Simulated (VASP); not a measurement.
# Sb (I4/mmm) in VASP: a series of runs

Sb is run at these levels: PBEsol; tasks: electric field gradients.

All numbers are computed with VASP 6.6.1; they aren't measurements. Logs are shortened: lines on timing, memory, paths and dates and some standing lists are left out, and cuts for length are marked.

### Step 1. The cell of the first run

Symmetry: I4/mmm, No. 139, tetragonal system. The conventional cell has a = 3.010 Å, b = 3.010 Å, c = 4.910 Å, α = 90.00°, β = 90.00°, γ = 90.00°. Sb (site symmetry 4/mmm) has 12 Sb at 3.01 to 3.25 Å within 4.0 Å.

### Step 2. Electric field gradients, PBEsol (zz strain of -1 %)

Input file INCAR:

```
SYSTEM = Sb
PREC = Accurate
ENCUT = 400
EDIFF = 1E-8
ISMEAR = -1
SIGMA = 0.05
LREAL = .False.
LASPH = .True.
NELM = 120
ALGO = Normal
ISIF = 2
LWAVE = .False.
LCHARG = .False.
GGA = PS
LEFG = .True.
NBANDS = 8
GGA_COMPAT = .False.
```

Input file KPOINTS:

```
Automatic mesh
0
Gamma
  19 19 19
  0 0 0
```

Input file POSCAR:

```
Sb
1.0
   -1.5050000000      1.5050000000      2.4552000000
    1.5050000000     -1.5050000000      2.4552000000
    1.5050000000      1.5050000000     -2.4552000000
Sb
1
Direct
    0.0000000000      0.0000000000      0.0000000000
```

Potentials or basis: VASP PAW PBE potentials, release 64 (Sb).

Command:

```bash
cat potpaw_PBE.64/Sb/POTCAR > POTCAR
mpirun -np 1 vasp_std > vasp.out
```

OUTCAR:

```text
SYSTEM = Sb
   PREC = Accurate
   ENCUT = 400
   EDIFF = 1E-8
   ISMEAR = -1
   LREAL = .False.
   LASPH = .True.
   NELM = 120
   ISIF = 2
   GGA = PS

 ion  position               nearest neighbor table
   1  0.000  0.000  0.000-

  LATTYP: Found a body centered tetragonal cell.
 ALAT       =     3.0100000000
 C/A-ratio  =     1.6313621262

  Lattice vectors:

 A1 = (  -1.5050000000,   1.5050000000,   2.4552000000)
 A2 = (   1.5050000000,  -1.5050000000,   2.4552000000)
 A3 = (   1.5050000000,   1.5050000000,  -2.4552000000)

Analysis of symmetry for initial positions (statically):
=====================================================================
 Subroutine PRICEL returns:
 Original cell was already a primitive cell.

 Routine SETGRP: Setting up the symmetry group for a
 body centered tetragonal supercell.

 Subroutine GETGRP returns: Found 16 space group operations
 (whereof 16 operations were pure point group operations)
 out of a pool of 16 trial point group operations.

The static configuration has the point symmetry D_4h.

Analysis of symmetry for dynamics (positions and initial velocities):
=====================================================================
 Subroutine PRICEL returns:
 Original cell was already a primitive cell.

 Routine SETGRP: Setting up the symmetry group for a
 body centered tetragonal supercell.

 Subroutine GETGRP returns: Found 16 space group operations
 (whereof 16 operations were pure point group operations)
 out of a pool of 16 trial point group operations.

The dynamic configuration has the point symmetry D_4h.

 Subroutine INISYM returns: Found 16 space group operations
 (whereof 16 operations are pure point group operations),
 and found     1 'primitive' translations

----------------------------------------------------------------------------------------

                                     Primitive cell

  volume of cell :      22.2444

  direct lattice vectors                    reciprocal lattice vectors
    -1.505000000  1.505000000  2.455200000     0.000000000  0.332225914  0.203649397
     1.505000000 -1.505000000  2.455200000     0.332225914  0.000000000  0.203649397
     1.505000000  1.505000000 -2.455200000     0.332225914  0.332225914  0.000000000

  length of vectors
     3.249316396  3.249316396  3.249316396     0.389675679  0.389675679  0.469838393

  position of ions in fractional coordinates (direct lattice)
     0.000000000  0.000000000  0.000000000

  ion indices of the primitive-cell ions
   primitive index   ion index
                 1           1

----------------------------------------------------------------------------------------

 KPOINTS: Automatic mesh

Automatic generation of k-mesh.
 Grid dimensions read from file:
 generate k-points for:   19   19   19

 Generating k-lattice:

  Cartesian coordinates                     Fractional coordinates (reciprocal lattice)
     0.000000000  0.017485574  0.010718389     0.052631579  0.000000000 -0.000000000
     0.017485574  0.000000000  0.010718389     0.000000000  0.052631579 -0.000000000
     0.017485574  0.017485574  0.000000000     0.000000000  0.000000000  0.052631579

  Length of vectors
     0.020509246  0.020509246  0.024728336

  Shift w.r.t. Gamma in fractional coordinates (k-lattice)
     0.000000000  0.000000000  0.000000000

 Subroutine IBZKPT returns following result:
 ===========================================

 Found    550 irreducible k-points:

 Following reciprocal coordinates:
            Coordinates               Weight
  0.000000  0.000000  0.000000      1.000000
  0.052632  0.000000  0.000000      8.000000
  0.105263  0.000000  0.000000      8.000000
  0.157895 -0.000000  0.000000      8.000000
  0.210526 -0.000000  0.000000      8.000000
  0.263158  0.000000  0.000000      8.000000
[... 16 lines left out ...]
 -0.315789  0.052632 -0.000000     16.000000
 -0.263158  0.052632 -0.000000     16.000000
 [... further k-points ...]
   k-points           NKPTS =    550   k-points in BZ     NKDIM =    550   number of bands    NBANDS=      8
   number of dos      NEDOS =    301   number of ions     NIONS =      1
   total plane-waves  NPLWV =  13824
   dimension x,y,z NGX =    24 NGY =   24 NGZ =   24
   dimension x,y,z NGXF=    48 NGYF=   48 NGZF=   48
   ions per type =               1
   NGX,Y,Z   is equivalent  to a cutoff of  12.28, 12.28, 12.28 a.u.
   NGXF,Y,Z  is equivalent  to a cutoff of  24.56, 24.56, 24.56 a.u.
 SYSTEM =  Sb
   PREC   = accura    normal or accurate (medium, high low for compatibility)
   ISTART =      0    job   : 0-new  1-cont  2-samecut
   ICHARG =      2    charge: 1-file 2-atom 10-const
   ISPIN  =      1    spin polarized calculation?
   LNONCOLLINEAR =      F non collinear calculations
   LSORBIT =      F    spin-orbit coupling
   LASPH  =      T    aspherical Exc in radial PAW
   ENCUT  =  400.0 eV  29.40 Ry    5.42 a.u.   5.30  5.30  5.30*2*pi/ulx,y,z
   NELM   =    120;   NELMIN=  2; NELMDL= -5     # of ELM steps
   EDIFF  = 0.1E-07   stopping-criterion for ELM
   LREAL  =      F    real-space projection
   EDIFFG = 0.1E-06   stopping-criterion for IOM
   NSW    =      0    number of steps for IOM
   IBRION =     -1    ionic relax: 0-MD 1-quasi-New 2-CG
   NFREE  =      0    steps in history (QN), initial steepest desc. (CG)
   ISIF   =      2    stress and relaxation
   ISYM   =      2    0-nonsym 1-usesym 2-fastsym
   POTIM  = 0.5000    time-step for ionic-motion
   TEBEG  =    0.0;   TEEND  =   0.0 temperature during run
   PSTRESS=    0.0 pullay stress
   NELECT =       5.0000    total number of electrons
   NUPDOWN=      -1.0000    fix difference up-down
   EMIN   =  10.00;   EMAX   =-10.00  energy-range for DOS
   EFERMI =   0.00;   METHOD = LEGACY
   ISMEAR =    -1;   SIGMA  =   0.05  broadening in eV -4-tet -1-fermi 0-gaus
   EFERMI_NEDOS =   21; number of points for ismear=-14 and -15
   IALGO  =     38    algorithm
   IMIX   =      4    mixing-type and parameters
     AMIX     =   0.40;   BMIX     =  1.00
     AMIX_MAG =   1.60;   BMIX_MAG =  1.00
  volume/ion in A,a.u.               =      22.24       150.11
  Fermi-wavevector in a.u.,A,eV,Ry     =   0.995386  1.881007 13.480562  0.990793
  Thomas-Fermi vector in A             =   2.127403
   LORBIT       =      0    0 simple, 1 ext, 2 COOP (PROOUT), +10 PAW based schemes
   GGA     = PS    functional components
   LHFCALC =     F    Hartree Fock is set to
   AEXX    =    0.0000 exact exchange contribution
   IVDW    =     0    specifies the selected vdW correction
   LEPSILON=     F    determine dielectric tensor
   LRPA    =     F    only Hartree local field effects (RPA)
 non-spin polarized calculation
  energy-cutoff  :      400.00
  volume of cell :       22.24
 maximum number of plane-waves:       413
 NGX is ok and might be reduce to    24

 number of electron       5.0000000 magnetization

 Free energy of the ion-electron system (eV)
  ---------------------------------------------------
  ext. energy  EPLUGINS =         0.00000000
  ---------------------------------------------------
  free energy    TOTEN  =        -4.13353633 eV

  energy without entropy =       -4.12950291  energy(sigma->0) =       -4.13151962

 E-fermi :  11.1411     XC(G=0): -11.1753

 val. band max:       11.1353749612   @ k =  -0.4737   0.4737   0.4211
 cond. band min:      11.1455159960   @ k =   0.3684   0.2105   0.1579
 fundamental gap:      0.0101410348
 Fermi energy:        11.1411383134

 k-point     1 :       0.0000    0.0000    0.0000
  band No.  band energies     occupation
      1      -3.5241      2.00000
      2      17.7558      0.00000
      3      17.9387      0.00000
      4      17.9387      0.00000
      5      21.3274      0.00000
      6      21.5212      0.00000
      7      22.2682      0.00000
      8      22.2682      0.00000

 k-point     2 :       0.0526    0.0000    0.0000
  band No.  band energies     occupation
      1      -3.4582      2.00000
      2      17.1522      0.00000
      3      17.6084      0.00000
      4      17.8937      0.00000
      5      20.8714      0.00000
      6      21.6818      0.00000
      7      22.3987      0.00000
      8      22.6934      0.00000

 k-point     3 :       0.1053    0.0000    0.0000
  band No.  band energies     occupation
      1      -3.2605      2.00000
      2      15.5395      0.00000
      3      17.1137      0.00000
      4      17.7783      0.00000
      5      20.4369      0.00000
      6      21.6024      0.00000
      7      22.7650      0.00000
      8      22.8216      0.00000

 k-point     4 :       0.1579   -0.0000    0.0000
  band No.  band energies     occupation
      1      -2.9313      2.00000
      2      13.6672      0.00000
      3      16.4996      0.00000
      4      17.6336      0.00000
      5      20.0650      0.00000
      6      21.1920      0.00000
      7      23.2989      0.00000
      8      23.5551      0.00000

 k-point     5 :       0.2105   -0.0000    0.0000
  band No.  band energies     occupation
      1      -2.4714      2.00000
      2      11.7679      0.00001
      3      15.8714      0.00000
      4      17.4963      0.00000
      5      19.6741      0.00000
      6      20.9099      0.00000
      7      23.8246      0.00000
      8      24.4596      0.00000

 k-point     6 :       0.2632    0.0000    0.0000
  band No.  band energies     occupation
      1      -1.8827      2.00000
      2       9.9257      2.00000
      3      15.2907      0.00000
      4      17.3885      0.00000
      5      19.2875      0.00000
      6      20.7877      0.00000
      7      23.7170      0.00000
      8      24.5447      0.00000

 k-point     7 :       0.3158   -0.0000    0.0000
  band No.  band energies     occupation
      1      -1.1705      2.00000
      2       8.1832      2.00000
      3      14.7938      0.00000
      4      17.3184      0.00000
      5      18.9505      0.00000
      6      20.7888      0.00000
      7      23.1578      0.00000
      8      23.7786      0.00000
[... 133 lines left out ...]
 k-point    20 :      -0.4737    0.0526    0.0000
  band No.  band energies     occupation
      1       1.1962      2.00000
      2       4.3988      2.00000
      3      13.8224      0.00000
      4      16.7851      0.00000
      5      18.6430      0.00000
      6      20.3679      0.00000
      7      22.6234      0.00000
      8      23.2046      0.00000

 k-point    21 :      -0.4211    0.0526   -0.0000
  band No.  band energies     occupation
      1       0.3581      2.00000
      2       5.5735      2.00000
      3      13.9593      0.00000
      4      16.8952      0.00000
      5      18.7822      0.00000
      6      20.5421      0.00000
      7      22.5634      0.00000
      8      23.4850      0.00000

 k-point    22 :      -0.3684    0.0526   -0.0000
  band No.  band energies     occupation
      1      -0.5201      2.00000
      2       7.0496      2.00000
      3      14.2219      0.00000
      4      16.9941      0.00000
      5      19.0095      0.00000
      6      20.8626      0.00000
      7      22.4739      0.00000
      8      24.0105      0.00000

 k-point    23 :      -0.3158    0.0526   -0.0000
  band No.  band energies     occupation
      1      -1.3147      2.00000
      2       8.6946      2.00000
      3      14.6013      0.00000
      4      17.0964      0.00000
      5      19.3094      0.00000
      6      21.2290      0.00000
      7      22.5633      0.00000
      8      24.3476      0.00000

 k-point    24 :      -0.2632    0.0526   -0.0000
  band No.  band energies     occupation
      1      -1.9942      2.00000
      2      10.4625      2.00000
      3      15.0832      0.00000
      4      17.2184      0.00000
      5      19.6438      0.00000
      6      21.4870      0.00000
      7      22.9619      0.00000
      8      23.7217      0.00000

 [... further k-points ...]
[... 5 lines left out ...]
  --------------------------------------------------------------------------------------
  -------------------------------------------------------------------------------------
  Total        2.3762130      2.3762130      2.1524091      0.0000000      0.0000000      0.0000000
  in kB      171.1496744    171.1496744    155.0299274      0.0000000      0.0000000      0.0000000
  external PRESSURE =     165.7764254 kB  Pullay stress =       0.0000000 kB

 VOLUME and BASIS-vectors are now :
 -----------------------------------------------------------------------------
  energy-cutoff  :      400.00
  volume of cell :       22.24
      direct lattice vectors                 reciprocal lattice vectors
    -1.505000000  1.505000000  2.455200000     0.000000000  0.332225914  0.203649397
     1.505000000 -1.505000000  2.455200000     0.332225914  0.000000000  0.203649397
     1.505000000  1.505000000 -2.455200000     0.332225914  0.332225914  0.000000000

 POSITION                                       TOTAL-FORCE (eV/Angst)
 -----------------------------------------------------------------------------------
      0.00000      0.00000      0.00000         0.000000     -0.000000     -0.000000
 -----------------------------------------------------------------------------------
    total drift:                                0.000000     -0.000000      0.000000

  FREE ENERGIE OF THE ION-ELECTRON SYSTEM (eV)
  ---------------------------------------------------
  free  energy   TOTEN  =        -4.1335363314 eV

  energy  without entropy=       -4.1295029126  energy(sigma->0) =       -4.13151962

 Electric field gradients (V/A^2)
---------------------------------------------------------------------
 ion       V_xx      V_yy      V_zz      V_xy      V_xz      V_yz
---------------------------------------------------------------------
   1     -17.352   -17.352    34.705    -0.000    -0.000    -0.000
---------------------------------------------------------------------

 Electric field gradients after diagonalization (V/A^2)
 (convention: |V_zz| > |V_xx| > |V_yy|)
----------------------------------------------------------------------
 ion       V_xx      V_yy      V_zz     asymmetry (V_yy - V_xx)/ V_zz
----------------------------------------------------------------------
   1     -17.353   -17.352    34.705       0.000
----------------------------------------------------------------------

           NMR quadrupolar parameters

 Cq : quadrupolar parameter    Cq=e*Q*V_zz/h
 eta: asymmetry parameters     (V_yy - V_xx)/ V_zz
 Q  : nuclear electric quadrupole moment in mb (millibarn)
----------------------------------------------------------------------
 ion       Cq(MHz)       eta       Q (mb)
----------------------------------------------------------------------
   1       0.084       0.000       1.000
----------------------------------------------------------------------
```

Wall time 68 s (1 thread of Intel Xeon 8259CL, shared host); peak memory 0.19 GiB.

Results:

| Item | Value |
| --- | --- |
| Free energy | -4.1335 eV |
| Pressure | 16.6 GPa |
| Band gap on the k mesh | zero (an odd number of electrons rules out a gap without spin polarisation) |
| Largest electric field gradient by atom | Sb +34.7 V/Å² |

Levels at points of the mesh, in eV from the Fermi level:
```tsv
k point	band 1	band 2	band 3	band 4	band 5	band 6	band 7
(0.00, 0.00, 0.00)	-14.67	6.61	6.80	6.80	10.19	10.38	11.13
```

Electric field gradients, principal values (V/Å²):
| atom | least | middle | greatest (by size) |
| --- | --- | --- | --- |
| 1 Sb | -17.352 | -17.353 | 34.705 |

Caveat: the cell differs from its parent crystal (zz strain of -1 %); the cell stands under pressure; without QUAD_EFG the Cq values of the log hold for a quadrupole moment of 1 mb, not for the nuclei; the PAW data sets were made with another functional, which shifts forces and pressure a little; spin-orbit coupling is left out, which moves the levels of the heavy elements; an odd number of electrons without spin polarisation forces a metal; a magnetic or distorted state may lie lower.

(Continued in part 2 of 2.)
